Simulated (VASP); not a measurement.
A run of VASP 6.6.1 is set up as follows.

File INCAR:

```
PREC = Accurate
ENCUT = 500
EDIFF = 1E-6
ISMEAR = 0
SIGMA = 0.1
LREAL = F
LASPH = T
NELM = 120
ALGO = Normal
ISIF = 2
LWAVE = F
LCHARG = F
GGA = PE
NBANDS = 27
GGA_COMPAT = F
```

File KPOINTS:

```
Automatic mesh
0
Gamma
  3 3 4
```

File POSCAR:

```
Se
1.0
    6.1190096040      0.0000000029      0.0000000000
   -3.0595048045      5.2992177616      0.0000000000
    0.0000000000      0.0000000000      4.3003422450
Se
6
Direct
    0.0000000000      0.0000000000      0.0000000000
    0.5000000000      0.0000000000      0.5000000000
    0.5000000000      0.5000000000      0.5000000000
    0.0000000000      0.5000000000      0.5000000000
    0.3333333333      0.6666666667      0.0000000000
    0.6666666667      0.3333333333      0.0000000000
```

Potentials or basis: VASP PAW PBE potentials, release 64 (Se).

Command:

```sh
$ cat potpaw_PBE.64/Se/POTCAR > POTCAR
$ mpirun -np 1 vasp_std > vasp.out
```

Task: Predict the band gap on the k mesh.

Result: Zero (bands 18 and 19 overlap by 0.70 eV).

Task: What does it give for the pressure?

Result: 0.0 GPa.

Caveat: the k points lie up to 0.40 Å⁻¹ apart, too coarse for converged energies and pressures of a metal.

Cost: the PBE single point behind this (6 atoms in its input) took 59 s (wall time) on one MPI rank of Intel Xeon 8259CL. The host was shared with other jobs, which can slow a run.
